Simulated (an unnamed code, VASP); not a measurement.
**Two plane-wave programs on KF**

Contents of INCAR:

```
SYSTEM = KF
PREC = Accurate ; ENCUT = 600
EDIFF = 1E-6 ; ISMEAR = 0
SIGMA = 0.1 ; LREAL = .FALSE.
LASPH = .TRUE. ; NELM = 120
ALGO = Normal ; ISIF = 2
LWAVE = .FALSE. ; LCHARG = .FALSE.
NBANDS = 15 ; GGA_COMPAT = .FALSE.
```

The input KPOINTS:

```
Automatic mesh
0
G
  6 6 6
  0 0 0
```

File POSCAR:

```
KF
1.0
    0.0000000000      2.6735000000      2.6735000000
    2.6735000000      0.0000000000      2.6735000000
    2.6735000000      2.6735000000      0.0000000000
K F
1 1
Direct
    0.0000000000      0.0000000000      0.0000000000
    0.5000000000      0.5000000000      0.5000000000
```

Input for the unnamed code:

```yaml
crystal:
  lattice:
    - [0.0, 2.6735, 2.6735]
    - [2.6735, 0.0, 2.6735]
    - [2.6735, 2.6735, 0.0]
  atoms:
    - { symbol: K, position: [0.0, 0.0, 0.0] }
    - { symbol: F, position: [0.5, 0.5, 0.5] }
basis:
  ecutwfc: 520.0
kpoints:
  mp_grid: { grid: [6, 6, 6] }
hamiltonian:
  xc: lda
scf:
  occupations: { method: gaussian, width: 0.1 }
output:
  forces: true
  stress: true
  eigenvalues: true
```

Alike in both runs: task single point; functional LDA; k mesh 6 × 6 × 6; occupations gaussian, width 0.1 eV; no spin polarisation.

|  | VASP | unnamed code |
| --- | --- | --- |
| version | VASP 6.6.1 | unnamed code |
| potentials or method | VASP PAW LDA potentials, release 64 (K_sv, F) | scalar-relativistic, plane waves, PAW |
| plane-wave cutoff (eV) | 600 | 520 |
| valence electrons in the cell | 16 | 16 |

The unnamed code gave:

- gap on the k mesh at the Fermi level (eV): 5.80
- least direct gap on the mesh (eV): 5.80
- pressure (GPa): -3.5

Which values does VASP return?

gap on the k mesh at the Fermi level (eV): 5.78; least direct gap on the mesh (eV): 5.78; pressure (GPa): -3.5.

LDA's correlation is that of Perdew and Zunger in VASP and of Perdew and Wang (1992) in the unnamed code.

Cost of the runs:

|  | unnamed code | VASP |
| --- | --- | --- |
| wall time | 0.62 s | not given |
| run on | 1 thread | 1 core |
| processor | Arm Neoverse V2 | Intel Xeon Platinum 8375C (Ice Lake) |
| launch command | `dft run input.yaml --threads 1 --pin off --max-ram 2048MiB --backend cpu --events-out ev --progress --plain --runs-dir out` | `mpirun -np 1 vasp_std > vasp.out` |

Each time is that of a single run on a host shared with other jobs, which can slow it. A run may also have computed things that aren't shown. The unnamed code was a development build.
